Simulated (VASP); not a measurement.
# AlB3P4 (Cmmm) in VASP: single point with PBE

Aim: the single point of AlB3P4 with PBE.

Program: VASP 6.6.1. These are calculated values, not measurements. Logs are shortened: lines on timing, memory, paths and dates and some standing lists are left out, and cuts for length are marked.

### Step 1. The cell of the first run

It takes space group Cmmm (No. 65, orthorhombic). The conventional cell has a = 6.549 Å, b = 8.973 Å, c = 3.214 Å, α = 90.00°, β = 90.00°, γ = 90.00°. Within 3.3 Å of Al (site symmetry mmm) lie 6 P at 2.42 to 2.43 Å and 10 B at 3.21 to 3.27 Å and 2 Al at 3.21 Å. Within 3.0 Å of B (site symmetry 2/m) lie 6 P at 2.25 to 2.30 Å. Within 2.7 Å of B (site symmetry mmm) lie 6 P at 2.06 to 2.17 Å. P (site symmetry m2m) has 5 B at 2.06 to 2.30 Å and 1 Al at 2.42 Å within 2.7 Å. Within 3.0 Å of P (site symmetry 2mm) lie 4 B at 2.17 to 2.25 Å and 2 Al at 2.43 Å and 5 P at 2.91 to 2.99 Å.

The cell was generated, and may not be a known phase.

### Step 2. Single point, PBE

INCAR reads:

```
SYSTEM = AlB3P4
PREC = Accurate ; ENCUT = 500
EDIFF = 1E-6 ; ISMEAR = 0
SIGMA = 0.2 ; LREAL = .FALSE.
LASPH = .TRUE. ; NELM = 120
ALGO = Normal ; ISIF = 2
LWAVE = .FALSE. ; LCHARG = .TRUE.
GGA = PE ; LELF = .TRUE.
LVHAR = .TRUE. ; NBANDS = 26
GGA_COMPAT = .FALSE.
```

KPOINTS reads:

```
Automatic mesh
0
G
  3 3 5
  0 0 0
```

POSCAR reads:

```
AlB3P4
1.0
    3.2746632918     -4.4865585903      0.0000000000
    3.2746632918      4.4865585903      0.0000000000
    0.0000000000      0.0000000000      3.2144064727
Al B P
1 3 4
Direct
    0.5000000000      0.5000000000      0.0000000000
    0.0000000000      0.5000000000      0.5000000000
    0.5000000000      0.0000000000      0.5000000000
    0.0000000000      0.0000000000      0.0000000000
    0.2300497001      0.7699502999      0.0000000000
    0.7777814147      0.7777814147      0.5000000000
    0.2222185853      0.2222185853      0.5000000000
    0.7699502999      0.2300497001      0.0000000000
```

Potentials or basis: VASP PAW PBE potentials, release 64 (Al, B, P).

Launch:

```console
$ cat potpaw_PBE.64/Al/POTCAR potpaw_PBE.64/B/POTCAR potpaw_PBE.64/P/POTCAR > POTCAR
$ mpirun -np 1 vasp_std > vasp.out
```

OUTCAR:

```text
SYSTEM = AlB3P4
   PREC = Accurate
   ENCUT = 500
   EDIFF = 1E-6
   ISMEAR = 0
   LREAL = .FALSE.
   LASPH = .TRUE.
   NELM = 120
   ISIF = 2
   GGA = PE

 ion  position               nearest neighbor table
   1  0.500  0.500  0.000-   5 2.42   8 2.42   7 2.43   6 2.43   6 2.43   7 2.43
   2  0.000  0.500  0.500-   6 2.25   7 2.25   5 2.30   8 2.30   5 2.30   8 2.30
   3  0.500  0.000  0.500-   6 2.25   7 2.25   5 2.30   8 2.30   5 2.30   8 2.30
   4  0.000  0.000  0.000-   5 2.06   8 2.06   7 2.17   6 2.17   6 2.17   7 2.17
   5  0.230  0.770  0.000-   4 2.06   3 2.30   2 2.30   2 2.30   3 2.30   1 2.42
   6  0.778  0.778  0.500-   4 2.17   4 2.17   2 2.25   3 2.25   1 2.43   1 2.43   7 2.91
   7  0.222  0.222  0.500-   4 2.17   4 2.17   2 2.25   3 2.25   1 2.43   1 2.43   6 2.91
   8  0.770  0.230  0.000-   4 2.06   3 2.30   2 2.30   2 2.30   3 2.30   1 2.42

  LATTYP: Found a base centered orthorhombic cell.
 ALAT       =     6.5493265836
 B/A-ratio  =     1.3700824147
 C/A-ratio  =     0.4907995397

  Lattice vectors:

 A1 = (   3.2746632918,  -4.4865585903,   0.0000000000)
 A2 = (   3.2746632918,   4.4865585903,   0.0000000000)
 A3 = (   0.0000000000,   0.0000000000,   3.2144064727)

Analysis of symmetry for initial positions (statically):
=====================================================================
 Subroutine PRICEL returns:
 Original cell was already a primitive cell.

 Routine SETGRP: Setting up the symmetry group for a
 base centered orthorhombic supercell.

 Subroutine GETGRP returns: Found  8 space group operations
 (whereof  8 operations were pure point group operations)
 out of a pool of  8 trial point group operations.

The static configuration has the point symmetry D_2h.

Analysis of symmetry for dynamics (positions and initial velocities):
=====================================================================
 Subroutine PRICEL returns:
 Original cell was already a primitive cell.

 Routine SETGRP: Setting up the symmetry group for a
 base centered orthorhombic supercell.

 Subroutine GETGRP returns: Found  8 space group operations
 (whereof  8 operations were pure point group operations)
 out of a pool of  8 trial point group operations.

The dynamic configuration has the point symmetry D_2h.

 Subroutine INISYM returns: Found  8 space group operations
 (whereof  8 operations are pure point group operations),
 and found     1 'primitive' translations

----------------------------------------------------------------------------------------

                                     Primitive cell

  volume of cell :      94.4519

  direct lattice vectors                    reciprocal lattice vectors
     3.274663292 -4.486558590  0.000000000     0.152687454 -0.111443992  0.000000000
     3.274663292  4.486558590  0.000000000     0.152687454  0.111443992  0.000000000
     0.000000000  0.000000000  3.214406473     0.000000000  0.000000000  0.311099423

  length of vectors
     5.554514169  5.554514169  3.214406473     0.189032330  0.189032330  0.311099423

  position of ions in fractional coordinates (direct lattice)
     0.500000000  0.500000000  0.000000000
     0.000000000  0.500000000  0.500000000
     0.500000000  0.000000000  0.500000000
     0.000000000  0.000000000  0.000000000
     0.230049700  0.769950300  0.000000000
     0.777781415  0.777781415  0.500000000
     0.222218585  0.222218585  0.500000000
     0.769950300  0.230049700  0.000000000

  ion indices of the primitive-cell ions
   primitive index   ion index
                 1           1
                 2           2
                 3           3
                 4           4
                 5           5
                 6           6
                 7           7
                 8           8

----------------------------------------------------------------------------------------

 KPOINTS: Automatic mesh

Automatic generation of k-mesh.
 Grid dimensions read from file:
 generate k-points for:    3    3    5

 Generating k-lattice:

  Cartesian coordinates                     Fractional coordinates (reciprocal lattice)
     0.050895818 -0.037147997  0.000000000     0.333333333  0.000000000  0.000000000
     0.050895818  0.037147997  0.000000000     0.000000000  0.333333333  0.000000000
     0.000000000  0.000000000  0.062219885     0.000000000  0.000000000  0.200000000

  Length of vectors
     0.063010777  0.063010777  0.062219885

  Shift w.r.t. Gamma in fractional coordinates (k-lattice)
     0.000000000  0.000000000  0.000000000

 Subroutine IBZKPT returns following result:
 ===========================================

 Found     12 irreducible k-points:

 Following reciprocal coordinates:
            Coordinates               Weight
  0.000000  0.000000  0.000000      1.000000
  0.333333 -0.000000  0.000000      4.000000
  0.333333  0.333333  0.000000      2.000000
 -0.333333  0.333333  0.000000      2.000000
  0.000000  0.000000  0.200000      2.000000
  0.333333 -0.000000  0.200000      8.000000
  0.333333  0.333333  0.200000      4.000000
 -0.333333  0.333333  0.200000      4.000000
  0.000000  0.000000  0.400000      2.000000
  0.333333 -0.000000  0.400000      8.000000
  0.333333  0.333333  0.400000      4.000000
 -0.333333  0.333333  0.400000      4.000000
   k-points           NKPTS =     12   k-points in BZ     NKDIM =     12   number of bands    NBANDS=     26
   number of dos      NEDOS =    301   number of ions     NIONS =      8
   total plane-waves  NPLWV =  42336
   dimension x,y,z NGX =    42 NGY =   42 NGZ =   24
   dimension x,y,z NGXF=    84 NGYF=   84 NGZF=   48
   ions per type =               1   3   4
   NGX,Y,Z   is equivalent  to a cutoff of  12.57, 12.57, 12.41 a.u.
   NGXF,Y,Z  is equivalent  to a cutoff of  25.14, 25.14, 24.83 a.u.
 SYSTEM =  AlB3P4
   PREC   = accura    normal or accurate (medium, high low for compatibility)
   ISTART =      0    job   : 0-new  1-cont  2-samecut
   ICHARG =      2    charge: 1-file 2-atom 10-const
   ISPIN  =      1    spin polarized calculation?
   LNONCOLLINEAR =      F non collinear calculations
   LSORBIT =      F    spin-orbit coupling
   LASPH  =      T    aspherical Exc in radial PAW
   ENCUT  =  500.0 eV  36.75 Ry    6.06 a.u.  10.13 10.13  5.86*2*pi/ulx,y,z
   NELM   =    120;   NELMIN=  2; NELMDL= -5     # of ELM steps
   EDIFF  = 0.1E-05   stopping-criterion for ELM
   LREAL  =      F    real-space projection
   EDIFFG = 0.1E-04   stopping-criterion for IOM
   NSW    =      0    number of steps for IOM
   IBRION =     -1    ionic relax: 0-MD 1-quasi-New 2-CG
   NFREE  =      0    steps in history (QN), initial steepest desc. (CG)
   ISIF   =      2    stress and relaxation
   ISYM   =      2    0-nonsym 1-usesym 2-fastsym
   POTIM  = 0.5000    time-step for ionic-motion
   TEBEG  =    0.0;   TEEND  =   0.0 temperature during run
   PSTRESS=    0.0 pullay stress
   NELECT =      32.0000    total number of electrons
   NUPDOWN=      -1.0000    fix difference up-down
   EMIN   =  10.00;   EMAX   =-10.00  energy-range for DOS
   EFERMI =   0.00;   METHOD = LEGACY
   ISMEAR =     0;   SIGMA  =   0.20  broadening in eV -4-tet -1-fermi 0-gaus
   EFERMI_NEDOS =   21; number of points for ismear=-14 and -15
   IALGO  =     38    algorithm
   IMIX   =      4    mixing-type and parameters
     AMIX     =   0.40;   BMIX     =  1.00
     AMIX_MAG =   1.60;   BMIX_MAG =  1.00
  volume/ion in A,a.u.               =      11.81        79.67
  Fermi-wavevector in a.u.,A,eV,Ry     =   1.141269  2.156685 17.721509  1.302494
  Thomas-Fermi vector in A             =   2.277969
   LORBIT       =      0    0 simple, 1 ext, 2 COOP (PROOUT), +10 PAW based schemes
   GGA     = PE    functional components
   LHFCALC =     F    Hartree Fock is set to
   AEXX    =    0.0000 exact exchange contribution
   IVDW    =     0    specifies the selected vdW correction
   LEPSILON=     F    determine dielectric tensor
   LRPA    =     F    only Hartree local field effects (RPA)
 non-spin polarized calculation
 Gauss-broadening in eV      SIGMA  =   0.20
  energy-cutoff  :      500.00
  volume of cell :       94.45
 maximum number of plane-waves:      2409
 NGX is ok and might be reduce to    42

 number of electron      31.9999999 magnetization

 Free energy of the ion-electron system (eV)
  ---------------------------------------------------
  ext. energy  EPLUGINS =         0.00000000
  ---------------------------------------------------
  free energy    TOTEN  =       -40.78306139 eV

  energy without entropy =      -40.71297928  energy(sigma->0) =      -40.74802033

 E-fermi :   8.9146     XC(G=0): -11.3922

 val. band max:        8.8571549562   @ k =   0.3333  -0.0000   0.4000
 cond. band min:       8.9620339484   @ k =  -0.3333   0.3333   0.4000
 fundamental gap:      0.1048789921
 Fermi energy:         8.9145706981

 k-point     1 :       0.0000    0.0000    0.0000
  band No.  band energies     occupation
      1      -6.9655      2.00000
      2      -3.0754      2.00000
      3      -3.0733      2.00000
      4      -1.5477      2.00000
      5      -0.7793      2.00000
      6      -0.3990      2.00000
[... 18 lines left out ...]
     25      13.2707      0.00000
     26      14.1299      0.00000

 k-point     2 :       0.3333   -0.0000    0.0000
  band No.  band energies     occupation
      1      -6.5280      2.00000
      2      -4.6880      2.00000
      3      -2.9689      2.00000
      4      -2.0456      2.00000
      5       0.0983      2.00000
      6       1.6056      2.00000
[... 18 lines left out ...]
     25      14.5760      0.00000
[... 260 lines left out ...]
     25      15.1745      0.00000
     26      15.2566      0.00000

 k-point    12 :      -0.3333    0.3333    0.4000
  band No.  band energies     occupation
      1      -4.3623      2.00000
      2      -2.7968      2.00000
      3      -2.0221      2.00000
      4      -1.9640      2.00000
      5      -0.2075      2.00000
      6       0.7321      2.00000
[... 18 lines left out ...]
     25      13.4357      0.00000
     26      14.8605      0.00000

------------------------ aborting loop because EDIFF is reached ----------------------------------------

  FORCE on cell =-STRESS in cart. coord.  units (eV):
  Direction    XX          YY          ZZ          XY          YZ          ZX
  --------------------------------------------------------------------------------------
  -------------------------------------------------------------------------------------
  Total       -0.0975616     -0.1615861     -0.2766611      0.0000000      0.0000000      0.0000000
  in kB       -1.6549258     -2.7409675     -4.6929707      0.0000000      0.0000000      0.0000000
  external PRESSURE =      -3.0296213 kB  Pullay stress =       0.0000000 kB

 VOLUME and BASIS-vectors are now :
 -----------------------------------------------------------------------------
  energy-cutoff  :      500.00
  volume of cell :       94.45
      direct lattice vectors                 reciprocal lattice vectors
     3.274663292 -4.486558590  0.000000000     0.152687454 -0.111443992  0.000000000
     3.274663292  4.486558590  0.000000000     0.152687454  0.111443992  0.000000000
     0.000000000  0.000000000  3.214406473     0.000000000  0.000000000  0.311099423

 POSITION                                       TOTAL-FORCE (eV/Angst)
 -----------------------------------------------------------------------------------
      3.27466      0.00000      0.00000        -0.000000      0.000000     -0.000000
      1.63733      2.24328      1.60720        -0.000000      0.000000     -0.000000
      1.63733     -2.24328      1.60720        -0.000000      0.000000     -0.000000
      0.00000      0.00000      0.00000        -0.000000      0.000000     -0.000000
      3.27466      2.42230      0.00000        -0.000000      0.019717      0.000000
      5.09394      0.00000      1.60720        -0.017397      0.000000     -0.000000
      1.45538      0.00000      1.60720         0.017397      0.000000      0.000000
      3.27466     -2.42230      0.00000        -0.000000     -0.019717     -0.000000
 -----------------------------------------------------------------------------------
    total drift:                               -0.000000      0.000000     -0.000000

  FREE ENERGIE OF THE ION-ELECTRON SYSTEM (eV)
  ---------------------------------------------------
  free  energy   TOTEN  =       -40.7830613896 eV

  energy  without entropy=      -40.7129792774  energy(sigma->0) =      -40.74802033
```

Run time: 66 s. Hardware: 1 thread of AMD EPYC, shared host; peak memory 0.17 GiB.

Results:

```
Free energy            : -40.7831 eV
Pressure               : -0.3 GPa
Largest force          : 0.020 eV/Å
Band gap on the k mesh : zero (bands 16 and 17 overlap by 1.40 eV)
```

Forces in eV/Å, atoms in the order of the input:
```
Al   0.000  0.000  0.000
B    0.000  0.000  0.000
B    0.000  0.000  0.000
B    0.000  0.000  0.000
P    0.000  0.020  0.000
P   -0.017  0.000  0.000
P    0.017  0.000  0.000
P    0.000 -0.020  0.000
```

Caveat: the k points lie up to 0.40 Å⁻¹ apart, too coarse for converged energies and pressures of a metal.

The gap in the log of VASP goes by the Fermi energy; the results here count the filled bands.